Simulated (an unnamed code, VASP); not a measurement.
**One calculation of PtF2, two programs**

```xyz
3
Lattice="4.0607 0.0000 0.0000 -2.0304 3.5167 0.0000 0.0000 0.0000 2.4633" Properties=species:S:1:pos:R:3 pbc="T T T"
Pt    0.0000    0.0000    0.0000
F     0.0000    2.3445    1.2316
F     2.0304    1.1722    1.2316
```

Change from the starting cell: species swapped into the NdGa2 type (P6/mmm, No. 191).

Alike in both runs: functional PBE; k mesh 5 × 5 × 4; occupations gaussian, width 0.15 eV; no spin polarisation.

The unnamed code relaxed the structure, and its values are those at the end. VASP's run is a single point on that final structure, the one shown.

|  | VASP | unnamed code |
| --- | --- | --- |
| version | VASP 6.6.1 | unnamed code |
| potentials or method | VASP PAW PBE potentials, release 64 (Pt, F) | scalar-relativistic, plane waves, PAW |
| plane-wave cutoff (eV) | 600 | 420 |
| valence electrons in the cell | 24 | 32 |

|  | VASP | unnamed code | unnamed code less VASP |
| --- | --- | --- | --- |
| gap on the k mesh at the Fermi level (eV) | none | none | - |
| pressure (GPa) | 0.0 | 0.3 | +0.37 |

A gap of «none» marks a metal or a gap that the smearing closes. VASP's potentials hold 24 valence electrons a cell and the unnamed code's 32, so a difference there can come from the potentials and not from the codes.

The k mesh is coarse, so the values compare programs but aren't converged. Neither program's run includes spin-orbit coupling.

Time and hardware:

|  | unnamed code | VASP |
| --- | --- | --- |
| wall time | 13 s | not given |
| run on | 1 thread | 1 core |
| processor | Intel Xeon Platinum 8259CL (Skylake/Cascade Lake) | Intel Xeon Platinum 8375C (Ice Lake) |
| launch command | `dft run input.yaml --threads 1 --pin off --max-ram 2560MiB --backend cpu --events-out ev --progress --plain --runs-dir out` | `mpirun -np 1 vasp_std > vasp.out` |

Each time is that of a single run on a shared host, so it is rough. The unnamed code's time covers its whole relaxation, of 14 steps. The unnamed code was a development build.
